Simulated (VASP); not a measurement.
# Fe (Pm-3m) in VASP: notebook

Runs on Fe. Level: revPBE. Tasks: single point.

Program: VASP 6.6.1. These are calculated values, not measurements. Logs are shortened: lines on timing, memory, paths and dates and some standing lists are left out, and cuts for length are marked.

### Step 1. The cell of the first run

Symmetry: Pm-3m, No. 221, cubic system. Conventional cell: a = 2.283 Å, b = 2.283 Å, c = 2.283 Å, α = 90.00°, β = 90.00°, γ = 90.00°. Fe (site symmetry m-3m) has 6 Fe at 2.28 Å within 3.0 Å.

### Step 2. Single point, revPBE

Contents of INCAR:

```
SYSTEM = Fe
PREC = Accurate
ENCUT = 520
EDIFF = 1E-7
ISMEAR = -1
SIGMA = 0.1
LREAL = .False.
LASPH = .True.
NELM = 80
ALGO = Normal
ISIF = 2
LWAVE = .False.
LCHARG = .False.
GGA = RE
NBANDS = 10
```

Contents of KPOINTS:

```
regular mesh
0
Gamma
  15 15 15
  0 0 0
```

Contents of POSCAR:

```
Fe
1.0
    2.2827131053      0.0000000000      0.0000000000
    0.0000000000      2.2827131053      0.0000000000
    0.0000000000      0.0000000000      2.2827131053
Fe
1
Direct
    0.0000000000      0.0000000000      0.0000000000
```

Potentials or basis: VASP PAW PBE potentials, release 64 (Fe).

Launch:

```sh
$ cat potpaw_PBE.64/Fe/POTCAR > POTCAR
$ mpirun -np 1 vasp_std > vasp.out
```

OUTCAR:

```text
SYSTEM = Fe
   PREC = Accurate
   ENCUT = 520
   EDIFF = 1E-7
   ISMEAR = -1
   LREAL = .False.
   LASPH = .True.
   NELM = 80
   ISIF = 2
   GGA = RE

 ion  position               nearest neighbor table
   1  0.000  0.000  0.000-

  LATTYP: Found a simple cubic cell.
 ALAT       =     2.2827131053

  Lattice vectors:

 A1 = (   2.2827131053,   0.0000000000,   0.0000000000)
 A2 = (   0.0000000000,   2.2827131053,   0.0000000000)
 A3 = (   0.0000000000,   0.0000000000,   2.2827131053)

Analysis of symmetry for initial positions (statically):
=====================================================================
 Subroutine PRICEL returns:
 Original cell was already a primitive cell.

 Routine SETGRP: Setting up the symmetry group for a
 simple cubic supercell.

 Subroutine GETGRP returns: Found 48 space group operations
 (whereof 48 operations were pure point group operations)
 out of a pool of 48 trial point group operations.

The static configuration has the point symmetry O_h .

Analysis of symmetry for dynamics (positions and initial velocities):
=====================================================================
 Subroutine PRICEL returns:
 Original cell was already a primitive cell.

 Routine SETGRP: Setting up the symmetry group for a
 simple cubic supercell.

 Subroutine GETGRP returns: Found 48 space group operations
 (whereof 48 operations were pure point group operations)
 out of a pool of 48 trial point group operations.

The dynamic configuration has the point symmetry O_h .

 Subroutine INISYM returns: Found 48 space group operations
 (whereof 48 operations are pure point group operations),
 and found     1 'primitive' translations

----------------------------------------------------------------------------------------

                                     Primitive cell

  volume of cell :      11.8947

  direct lattice vectors                    reciprocal lattice vectors
     2.282713105  0.000000000  0.000000000     0.438075200  0.000000000  0.000000000
     0.000000000  2.282713105  0.000000000     0.000000000  0.438075200  0.000000000
     0.000000000  0.000000000  2.282713105     0.000000000  0.000000000  0.438075200

  length of vectors
     2.282713105  2.282713105  2.282713105     0.438075200  0.438075200  0.438075200

  position of ions in fractional coordinates (direct lattice)
     0.000000000  0.000000000  0.000000000

[... 73 lines left out ...]
   ENCUT  =  520.0 eV  38.22 Ry    6.18 a.u.   4.24  4.24  4.24*2*pi/ulx,y,z
   NELM   =     80;   NELMIN=  2; NELMDL= -5     # of ELM steps
   EDIFF  = 0.1E-06   stopping-criterion for ELM
   LREAL  =      F    real-space projection
   EDIFFG = 0.1E-05   stopping-criterion for IOM
   NSW    =      0    number of steps for IOM
   IBRION =     -1    ionic relax: 0-MD 1-quasi-New 2-CG
   NFREE  =      0    steps in history (QN), initial steepest desc. (CG)
   ISIF   =      2    stress and relaxation
   ISYM   =      2    0-nonsym 1-usesym 2-fastsym
   POTIM  = 0.5000    time-step for ionic-motion
   TEBEG  =    0.0;   TEEND  =   0.0 temperature during run
   PSTRESS=    0.0 pullay stress
   NELECT =       8.0000    total number of electrons
   NUPDOWN=      -1.0000    fix difference up-down
   EMIN   =  10.00;   EMAX   =-10.00  energy-range for DOS
   EFERMI =   0.00;   METHOD = LEGACY
   ISMEAR =    -1;   SIGMA  =   0.10  broadening in eV -4-tet -1-fermi 0-gaus
   EFERMI_NEDOS =   21; number of points for ismear=-14 and -15
   IALGO  =     38    algorithm
   IMIX   =      4    mixing-type and parameters
     AMIX     =   0.40;   BMIX     =  1.00
     AMIX_MAG =   1.60;   BMIX_MAG =  1.00
  volume/ion in A,a.u.               =      11.89        80.27
  Fermi-wavevector in a.u.,A,eV,Ry     =   1.434345  2.710518 27.991869  2.057344
  Thomas-Fermi vector in A             =   2.553763
   LORBIT       =      0    0 simple, 1 ext, 2 COOP (PROOUT), +10 PAW based schemes
   GGA     = RE    functional components
   LHFCALC =     F    Hartree Fock is set to
   AEXX    =    0.0000 exact exchange contribution
   IVDW    =     0    specifies the selected vdW correction
   LEPSILON=     F    determine dielectric tensor
   LRPA    =     F    only Hartree local field effects (RPA)
 non-spin polarized calculation
  energy-cutoff  :      520.00
  volume of cell :       11.89
 maximum number of plane-waves:       341
 NGX is ok and might be reduce to    18
   NGX =  9   NGY =  9   NGZ =  9

 number of electron       7.9999994 magnetization

 Free energy of the ion-electron system (eV)
  ---------------------------------------------------
  ext. energy  EPLUGINS =         0.00000000
  ---------------------------------------------------
  free energy    TOTEN  =        -6.76175161 eV

  energy without entropy =       -6.68224903  energy(sigma->0) =       -6.72200032

 E-fermi :   5.6843     XC(G=0): -12.7265

 val. band max:        5.6805170674   @ k =   0.4000   0.2667   0.2000
 cond. band min:       5.6848894304   @ k =   0.2667   0.0667   0.0000
 fundamental gap:      0.0043723630
 Fermi energy:         5.6843241388

 k-point     1 :       0.0000    0.0000    0.0000
  band No.  band energies     occupation
      1      -2.4860      2.00000
      2       2.0037      2.00000
      3       2.0037      2.00000
      4       6.6270      0.00016
      5       6.6270      0.00016
      6       6.6270      0.00016
      7      26.1565      0.00000
      8      26.1565      0.00000
      9      26.1565      0.00000
     10      30.1413      0.00000
[... 287 lines left out ...]
 k-point    24 :       0.3333    0.2000    0.0000
  band No.  band energies     occupation
      1       1.2259      2.00000
      2       2.8237      2.00000
      3       3.8521      2.00000
      4       5.5397      1.61895
      5       5.7654      0.61528
      6       6.2229      0.00912
      7      15.0215      0.00000
      8      22.3967      0.00000
      9      30.9337      0.00000
     10      32.0563      0.00000

 [... further k-points ...]
[... 5 lines left out ...]
  --------------------------------------------------------------------------------------
  -------------------------------------------------------------------------------------
  Total       -0.0618377     -0.0618377     -0.0618377      0.0000000     -0.0000000     -0.0000000
  in kB       -8.3293226     -8.3293226     -8.3293226      0.0000000     -0.0000000     -0.0000000
  external PRESSURE =      -8.3293226 kB  Pullay stress =       0.0000000 kB

 VOLUME and BASIS-vectors are now :
 -----------------------------------------------------------------------------
  energy-cutoff  :      520.00
  volume of cell :       11.89
      direct lattice vectors                 reciprocal lattice vectors
     2.282713105  0.000000000  0.000000000     0.438075200  0.000000000  0.000000000
     0.000000000  2.282713105  0.000000000     0.000000000  0.438075200  0.000000000
     0.000000000  0.000000000  2.282713105     0.000000000  0.000000000  0.438075200

 POSITION                                       TOTAL-FORCE (eV/Angst)
 -----------------------------------------------------------------------------------
      0.00000      0.00000      0.00000         0.000000      0.000000      0.000000
 -----------------------------------------------------------------------------------
    total drift:                                0.000000      0.000000      0.000000

  FREE ENERGIE OF THE ION-ELECTRON SYSTEM (eV)
  ---------------------------------------------------
  free  energy   TOTEN  =        -6.7617516125 eV

  energy  without entropy=       -6.6822490259  energy(sigma->0) =       -6.72200032
```

OSZICAR:

```text
N       E                     dE             d eps       ncg     rms          rms(c)
DAV:   1     0.185245324199E+02    0.18525E+02   -0.42880E+03  2536   0.100E+03
DAV:   2    -0.720921367560E+01   -0.25734E+02   -0.24533E+02  2414   0.130E+02
DAV:   3    -0.775312620137E+01   -0.54391E+00   -0.53821E+00  2750   0.238E+01
DAV:   4    -0.775558263187E+01   -0.24564E-02   -0.24560E-02  2694   0.149E+00
DAV:   5    -0.775560121523E+01   -0.18583E-04   -0.18582E-04  2726   0.123E-01    0.933E+00
DAV:   6    -0.688079373655E+01    0.87481E+00   -0.98191E+00  2626   0.459E+01    0.231E+00
DAV:   7    -0.677231051786E+01    0.10848E+00   -0.76962E-01  2634   0.128E+01    0.866E-01
DAV:   8    -0.676334107167E+01    0.89694E-02   -0.83572E-03  3506   0.776E-01    0.329E-01
DAV:   9    -0.676178076009E+01    0.15603E-02   -0.19880E-03  3298   0.272E-01    0.565E-02
DAV:  10    -0.676175814593E+01    0.22614E-04   -0.25137E-05  3112   0.522E-02    0.146E-02
DAV:  11    -0.676175166097E+01    0.64850E-05   -0.73724E-07  2612   0.939E-03    0.103E-03
DAV:  12    -0.676175161248E+01    0.48482E-07   -0.11605E-08  1476   0.758E-04
   1 F= -.67617516E+01 E0= -.67220003E+01  d E =-.795026E-01
```

stdout:

```text
POSCAR found type information on POSCAR Fe
 POSCAR found :  1 types and       1 ions
 scaLAPACK will be used
 -----------------------------------------------------------------------------
|                                                                             |
|                                                                             |
|     You enforced a specific xc type in the INCAR file but a different       |
|     I HOPE YOU KNOW WHAT YOU ARE DOING!                                     |
|                                                                             |
 -----------------------------------------------------------------------------

 LDA part: xc-table for (Slater+PW92), standard interpolation
 POSCAR, INCAR and KPOINTS ok, starting setup
 FFT: planning ... GRIDC
 FFT: planning ... GRID_SOFT
 FFT: planning ... GRID
 WAVECAR not read
 entering main loop
```

It took 7.8 s on 1 thread of Intel Xeon Platinum 8488C (Sapphire Rapids), shared host; peak memory 0.12 GiB.

Results:

```
Free energy            : -6.7618 eV
Pressure               : -0.8 GPa
Band gap on the k mesh : zero (band 4 reaches 7.65 eV, above the bottom of band 5 at 5.04 eV)
```

Caveat: the PAW data sets were made with another functional, which shifts forces and pressure a little; the run has no spin polarisation.

### Step 3. Single point, revPBE (volume scaled by 1.04)

Contents of INCAR:

```
ALGO = Normal ; EDIFF = 1E-6
ENCUT = 520 ; GGA = RE
ISIF = 2 ; ISMEAR = -1
LASPH = True ; LCHARG = False
LREAL = False ; LWAVE = False
NBANDS = 10 ; NELM = 100
PREC = Accurate ; SIGMA = 0.1
```

Contents of KPOINTS:

```
k-points
0
Gamma
  15 15 15
```

Contents of POSCAR:

```
Fe
1.0
    2.3127522488      0.0000000000      0.0000000000
    0.0000000000      2.3127522488      0.0000000000
    0.0000000000      0.0000000000      2.3127522488
Fe
1
Direct
    0.0000000000      0.0000000000      0.0000000000
```

Potentials or basis: VASP PAW PBE potentials, release 64 (Fe).

Launch:

```sh
$ cat potpaw_PBE.64/Fe/POTCAR > POTCAR
$ mpirun -np 1 vasp_std > vasp.out
```

Wall time 8.4 s (1 thread of Intel Xeon Platinum 8488C (Sapphire Rapids), shared host); peak memory 0.12 GiB.

Results (log left out):

| Item | Value |
| --- | --- |
| Free energy | -6.7488 eV |
| Pressure | -7.6 GPa |
| Band gap on the k mesh | zero (band 4 reaches 7.15 eV, above the bottom of band 5 at 4.68 eV) |

Levels at points of the mesh, in eV from the Fermi level:
```tsv
k point	band 2	band 3	band 4	band 5	band 6	band 7
(0.00, 0.00, 0.00)	-3.49	-3.49	0.89	0.89	0.89	19.98
```

Caveat: the PAW data sets were made with another functional, which shifts forces and pressure a little; the run has no spin polarisation.
